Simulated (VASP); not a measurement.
Write the native input for VASP 6.6.1 that does the following.

- Task: single point
- Functional: HSE06
- Potentials or basis: VASP PAW PBE potentials, release 64 (Ca_sv, F)
- Cutoff: 520 eV
- k mesh: 6 × 6 × 6
- Occupations: gaussian, width 0.05 eV
- Spin: no spin polarisation
- Dipole correction: no
- Grid for exact exchange (PRECFOCK): Normal
- Further INCAR settings: ALGO = Normal; EDIFF = 1e-06; NBANDS = 19
- Share of exact exchange: 0.25
- Screening parameter: 0.2079 1/Å

Crystal: CaF2.

```
CELL_PARAMETERS angstrom
0.00000 2.74712 2.74712
2.74712 0.00000 2.74712
2.74712 2.74712 0.00000
ATOMIC_POSITIONS crystal
Ca 0.00000 0.00000 0.00000
F 0.25000 0.25000 0.25000
F 0.75000 0.75000 0.75000
```

One way to write it, as run:

POSCAR

```
CaF2
1.0
    0.0000000000      2.7471153441      2.7471153441
    2.7471153441      0.0000000000      2.7471153441
    2.7471153441      2.7471153441      0.0000000000
Ca F
1 2
Direct
    0.0000000000      0.0000000000      0.0000000000
    0.2500000000      0.2500000000      0.2500000000
    0.7500000000      0.7500000000      0.7500000000
```

INCAR.step1

```
SYSTEM = CaF2
ALGO     = Normal         ! electronic algorithm
EDIFF    = 1E-5           ! SCF threshold, eV
ENCUT    = 520            ! plane-wave cutoff, eV
GGA      = PE             ! functional
GGA_COMPAT= .FALSE.      
ISIF     = 2              ! what is computed and relaxed
ISMEAR   = 0              ! smearing method
LASPH    = .TRUE.         ! aspherical terms in the spheres
LREAL    = .FALSE.        ! projectors in reciprocal space
LWAVE    = .TRUE.         ! write WAVECAR
NBANDS   = 19             ! bands
NELM     = 120            ! most SCF steps
PREC     = Accurate       ! precision mode
SIGMA    = 0.05           ! smearing width, eV
```

INCAR.step2

```
SYSTEM = CaF2
ALGO     = Normal         ! electronic algorithm
EDIFF    = 1E-6           ! SCF threshold, eV
ENCUT    = 520            ! plane-wave cutoff, eV
GGA      = PE             ! functional
GGA_COMPAT= .FALSE.      
HFSCREEN = 0.2079         ! screening, 1/A
ISIF     = 2              ! what is computed and relaxed
ISMEAR   = 0              ! smearing method
ISTART   = 1            
LASPH    = .TRUE.         ! aspherical terms in the spheres
LCHARG   = .TRUE.         ! write CHGCAR
LELF     = .TRUE.         ! ELF
LHFCALC  = .TRUE.         ! exact exchange
LREAL    = .FALSE.        ! projectors in reciprocal space
LVHAR    = .TRUE.       
LWAVE    = .FALSE.        ! write WAVECAR
NBANDS   = 19             ! bands
NELM     = 120            ! most SCF steps
PREC     = Accurate       ! precision mode
PRECFOCK = Normal       
SIGMA    = 0.05           ! smearing width, eV
```

KPOINTS

```
k-points
0
G
  6 6 6
  0 0 0
```

Potentials or basis: VASP PAW PBE potentials, release 64 (Ca_sv, F).

Command:

```bash
$ cat potpaw_PBE.64/Ca_sv/POTCAR potpaw_PBE.64/F/POTCAR > POTCAR
$ cp INCAR.step1 INCAR
$ mpirun -np 1 vasp_std > vasp.out
$ cp INCAR.step2 INCAR
$ mpirun -np 1 vasp_std > vasp.out
```

It gave:

The pressure is -0.8 GPa and the band gap on the k mesh is 9.23 eV (least direct gap 9.49 eV).

Caveat: the PAW data sets were made with another functional, which shifts forces and pressure a little.

It took 98 min on 1 thread of Oxide Virtual Turin-like Processor, with other jobs on the host, peak memory 0.26 GiB.
